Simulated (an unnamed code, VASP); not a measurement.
**Sb: VASP beside the unnamed code**

File INCAR:

```
PREC = Accurate
ENCUT = 520
EDIFF = 1E-8
ISMEAR = -1
SIGMA = 0.05
LREAL = False
LASPH = True
NELM = 60
ALGO = Normal
ISIF = 2
LWAVE = False
LCHARG = False
GGA = PE
LEFG = True
NBANDS = 8
```

Contents of KPOINTS:

```
regular mesh
0
Gamma
  19 19 19
```

POSCAR

```
Sb
1.0
   -1.5050000000      1.5050000000      2.4800000000
    1.5050000000     -1.5050000000      2.4800000000
    1.5050000000      1.5050000000     -2.4800000000
Sb
1
Direct
    0.0000000000      0.0000000000      0.0000000000
```

Input for the unnamed code:

```yaml
crystal:
  lattice:
    - [-1.505, 1.505, 2.48]
    - [1.505, -1.505, 2.48]
    - [1.505, 1.505, -2.48]
  atoms:
    - { symbol: Sb, position: [0.0, 0.0, 0.0] }
kpoints:
  mp_grid: { grid: [19, 19, 19] }
scf:
  occupations: { method: fermi_dirac, width: 0.05 }
hamiltonian:
  xc: pbe
  pseudopotentials: { kind: paw }
output:
  forces: true
  stress: true
  eigenvalues: true
  efg: { contact_densities: true }
basis:
  ecutwfc: 500
```

Alike in both runs: task electric field gradients; functional PBE; k mesh 19 × 19 × 19; occupations fermi-dirac, width 0.05 eV; no spin polarisation.

|  | VASP | unnamed code |
| --- | --- | --- |
| version | VASP 6.6.1 | unnamed code |
| potentials or method | VASP PAW PBE potentials, release 64 (Sb) | PAW with the unnamed code's default frozen-core files, scalar-relativistic |
| plane-wave cutoff (eV) | 520 | 500 |
| valence electrons in the cell | 5 | 15 |

```tsv
	VASP	unnamed code	unnamed code less VASP
pressure (GPa)	19.2	19.2	+0.03
traceless stress, the component that is largest in VASP (GPa)	-1.56	-1.47	+0.093
size of Vzz on the site where it differs most (V/Å²)	39.0	38.4	-0.61
```

With one functional, cell and mesh, what is left measures potentials, basis and numerics. VASP's potentials hold 5 valence electrons a cell and the unnamed code's 15, so a difference there can come from the potentials and not from the codes.

Neither program's run includes spin-orbit coupling.

Time and hardware:

|  | VASP | unnamed code |
| --- | --- | --- |
| wall time | not given | 5.4 s |
| run on | 1 core | 1 thread |
| processor | virtual AMD Turin | Intel Xeon 6975P-C (Granite Rapids) |
| launch command | `mpirun -np 1 vasp_std > vasp.out` | `dft run input.yaml --threads 1 --pin off --max-ram 2048MiB --backend cpu --events-out ev --progress --plain --runs-dir out` |

Each time is that of a single run on a host shared with other jobs, which can slow it. A time includes anything else that the run computed. The unnamed code was a development build.
